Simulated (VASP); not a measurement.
# As2Se (Fm-3m) in VASP: single point with PBE

Aim: the single point of As2Se with PBE.

Everything below comes from runs of VASP 6.6.1. Logs are shortened: lines on timing, memory, paths and dates and some standing lists are left out, and cuts for length are marked.

### Step 1. The cell of the first run

Symmetry: Fm-3m, No. 225, cubic system. Conventional cell: a = 6.545 Å, b = 6.545 Å, c = 6.545 Å, α = 90.00°, β = 90.00°, γ = 90.00°. As (site symmetry -43m) has 4 Se at 2.83 Å and 6 As at 3.27 Å within 3.7 Å. Within 3.7 Å of Se (site symmetry m-3m) lie 8 As at 2.83 Å.

The cell was built from a structure type or drawn by symmetry, and may not be a known phase.

### Step 2. Single point, PBE

INCAR reads:

```
SYSTEM = As2Se
ALGO = Normal ; EDIFF = 1E-6
ENCUT = 500 ; GGA = PE
GGA_COMPAT = .False. ; ISIF = 2
ISMEAR = 0 ; LASPH = .True.
LCHARG = .False. ; LREAL = .False.
LWAVE = .False. ; NBANDS = 15
NELM = 120 ; PREC = Accurate
SIGMA = 0.2
```

KPOINTS reads:

```
k-points
0
Gamma
  5 5 5
  0 0 0
```

POSCAR reads:

```
As2Se
1.0
    0.0000000000      3.2724751894      3.2724751894
    3.2724751894      0.0000000000      3.2724751894
    3.2724751894      3.2724751894      0.0000000000
As Se
2 1
Direct
    0.2500000000      0.2500000000      0.2500000000
    0.7500000000      0.7500000000      0.7500000000
    0.0000000000      0.0000000000      0.0000000000
```

Potentials or basis: VASP PAW PBE potentials, release 64 (As, Se).

Launch:

```bash
> cat potpaw_PBE.64/As/POTCAR potpaw_PBE.64/Se/POTCAR > POTCAR
> mpirun -np 1 vasp_std > vasp.out
```

OUTCAR:

```text
SYSTEM = As2Se
   EDIFF = 1E-6
   ENCUT = 500
   GGA = PE
   ISIF = 2
   ISMEAR = 0
   LASPH = .True.
   LREAL = .False.
   NELM = 120
   PREC = Accurate

 ion  position               nearest neighbor table
   1  0.250  0.250  0.250-   3 2.83   3 2.83   3 2.83   3 2.83
   2  0.750  0.750  0.750-   3 2.83   3 2.83   3 2.83   3 2.83
   3  0.000  0.000  0.000-   1 2.83   2 2.83   2 2.83   2 2.83   2 2.83   1 2.83   1 2.83   1 2.83

  LATTYP: Found a face centered cubic cell.
 ALAT       =     6.5449503788

  Lattice vectors:

 A1 = (   0.0000000000,   3.2724751894,   3.2724751894)
 A2 = (   3.2724751894,   0.0000000000,   3.2724751894)
 A3 = (   3.2724751894,   3.2724751894,   0.0000000000)

Analysis of symmetry for initial positions (statically):
=====================================================================
 Subroutine PRICEL returns:
 Original cell was already a primitive cell.

 Routine SETGRP: Setting up the symmetry group for a
 face centered cubic supercell.

 Subroutine GETGRP returns: Found 48 space group operations
 (whereof 48 operations were pure point group operations)
 out of a pool of 48 trial point group operations.

The static configuration has the point symmetry O_h .

Analysis of symmetry for dynamics (positions and initial velocities):
=====================================================================
 Subroutine PRICEL returns:
 Original cell was already a primitive cell.

 Routine SETGRP: Setting up the symmetry group for a
 face centered cubic supercell.

 Subroutine GETGRP returns: Found 48 space group operations
 (whereof 48 operations were pure point group operations)
 out of a pool of 48 trial point group operations.

The dynamic configuration has the point symmetry O_h .

 Subroutine INISYM returns: Found 48 space group operations
 (whereof 48 operations are pure point group operations),
 and found     1 'primitive' translations

----------------------------------------------------------------------------------------

                                     Primitive cell

  volume of cell :      70.0905

  direct lattice vectors                    reciprocal lattice vectors
     0.000000000  3.272475189  3.272475189    -0.152789546  0.152789546  0.152789546
     3.272475189  0.000000000  3.272475189     0.152789546 -0.152789546  0.152789546
     3.272475189  3.272475189  0.000000000     0.152789546  0.152789546 -0.152789546

  length of vectors
[... 80 lines left out ...]
   NELECT =      16.0000    total number of electrons
   NUPDOWN=      -1.0000    fix difference up-down
   EMIN   =  10.00;   EMAX   =-10.00  energy-range for DOS
   EFERMI =   0.00;   METHOD = LEGACY
   ISMEAR =     0;   SIGMA  =   0.20  broadening in eV -4-tet -1-fermi 0-gaus
   EFERMI_NEDOS =   21; number of points for ismear=-14 and -15
   IALGO  =     38    algorithm
   IMIX   =      4    mixing-type and parameters
     AMIX     =   0.40;   BMIX     =  1.00
     AMIX_MAG =   1.60;   BMIX_MAG =  1.00
  volume/ion in A,a.u.               =      23.36       157.66
  Fermi-wavevector in a.u.,A,eV,Ry     =   1.000526  1.890720 13.620148  1.001053
  Thomas-Fermi vector in A             =   2.132888
   LORBIT       =      0    0 simple, 1 ext, 2 COOP (PROOUT), +10 PAW based schemes
   GGA     = PE    functional components
   LHFCALC =     F    Hartree Fock is set to
   AEXX    =    0.0000 exact exchange contribution
   IVDW    =     0    specifies the selected vdW correction
   LEPSILON=     F    determine dielectric tensor
   LRPA    =     F    only Hartree local field effects (RPA)
 non-spin polarized calculation
 Gauss-broadening in eV      SIGMA  =   0.20
  energy-cutoff  :      500.00
  volume of cell :       70.09
 maximum number of plane-waves:      1807
 NGX is ok and might be reduce to    36
   NGX = 17   NGY = 17   NGZ = 17

 number of electron      15.9999999 magnetization

 Free energy of the ion-electron system (eV)
  ---------------------------------------------------
  ext. energy  EPLUGINS =         0.00000000
  ---------------------------------------------------
  free energy    TOTEN  =       -10.95196046 eV

  energy without entropy =      -10.90780497  energy(sigma->0) =      -10.92988271

 E-fermi :   4.6091     XC(G=0):  -9.6807

 val. band max:        4.5701929078   @ k =   0.4000   0.2000   0.0000
 cond. band min:       4.6837475985   @ k =  -0.4000   0.2000   0.0000
 fundamental gap:      0.1135546907
 Fermi energy:         4.6091047438

 k-point     1 :       0.0000    0.0000    0.0000
  band No.  band energies     occupation
      1     -10.9224      2.00000
      2      -4.5532      2.00000
      3      -4.0439      2.00000
      4       0.7796      2.00000
      5       0.7796      2.00000
      6       0.7796      2.00000
      7       1.9698      2.00000
      8       1.9698      2.00000
      9       1.9698      2.00000
     10       6.5437      0.00000
     11       6.5437      0.00000
     12       6.5437      0.00000
     13       9.7615      0.00000
     14       9.7615      0.00000
[... 149 lines left out ...]
      2      -6.4905      2.00000
      3      -6.0499      2.00000
      4      -1.3870      2.00000
      5       0.3898      2.00000
      6       1.3168      2.00000
      7       2.9962      2.00000
      8       5.2914      0.00000
      9       5.3503      0.00000
     10       6.3637      0.00000
     11       6.5076      0.00000
     12       7.6374      0.00000
     13      11.0282      0.00000
     14      12.6271      0.00000
     15      13.3434      0.00000

------------------------ aborting loop because EDIFF is reached ----------------------------------------

  FORCE on cell =-STRESS in cart. coord.  units (eV):
  Direction    XX          YY          ZZ          XY          YZ          ZX
  --------------------------------------------------------------------------------------
  -------------------------------------------------------------------------------------
  Total       -0.0285153     -0.0285153     -0.0285153     -0.0000000      0.0000000      0.0000000
  in kB       -0.6518220     -0.6518220     -0.6518220     -0.0000000      0.0000000      0.0000000
  external PRESSURE =      -0.6518220 kB  Pullay stress =       0.0000000 kB

 VOLUME and BASIS-vectors are now :
 -----------------------------------------------------------------------------
  energy-cutoff  :      500.00
  volume of cell :       70.09
      direct lattice vectors                 reciprocal lattice vectors
     0.000000000  3.272475189  3.272475189    -0.152789546  0.152789546  0.152789546
     3.272475189  0.000000000  3.272475189     0.152789546 -0.152789546  0.152789546
     3.272475189  3.272475189  0.000000000     0.152789546  0.152789546 -0.152789546

 POSITION                                       TOTAL-FORCE (eV/Angst)
 -----------------------------------------------------------------------------------
      1.63624      1.63624      1.63624         0.000000      0.000000      0.000000
      4.90871      4.90871      4.90871        -0.000000     -0.000000     -0.000000
      0.00000      0.00000      0.00000        -0.000000     -0.000000      0.000000
 -----------------------------------------------------------------------------------
    total drift:                                0.000000      0.000000      0.000000

  FREE ENERGIE OF THE ION-ELECTRON SYSTEM (eV)
  ---------------------------------------------------
  free  energy   TOTEN  =       -10.9519604602 eV

  energy  without entropy=      -10.9078049695  energy(sigma->0) =      -10.92988271
```

It took 25 s on 1 thread of Intel Xeon 8259CL, shared host; peak memory 0.2 GiB.

What came out:

```
Free energy            : -10.9520 eV
Pressure               : -0.1 GPa
Band gap on the k mesh : zero (bands 8 and 9 overlap by 3.50 eV)
```

Levels at points of the mesh, in eV from the Fermi level:
| k point | band 6 | band 7 | band 8 | band 9 | band 10 | band 11 |
| --- | --- | --- | --- | --- | --- | --- |
| (0.00, 0.00, 0.00) | -3.83 | -2.64 | -2.64 | -2.64 | 1.93 | 1.93 |
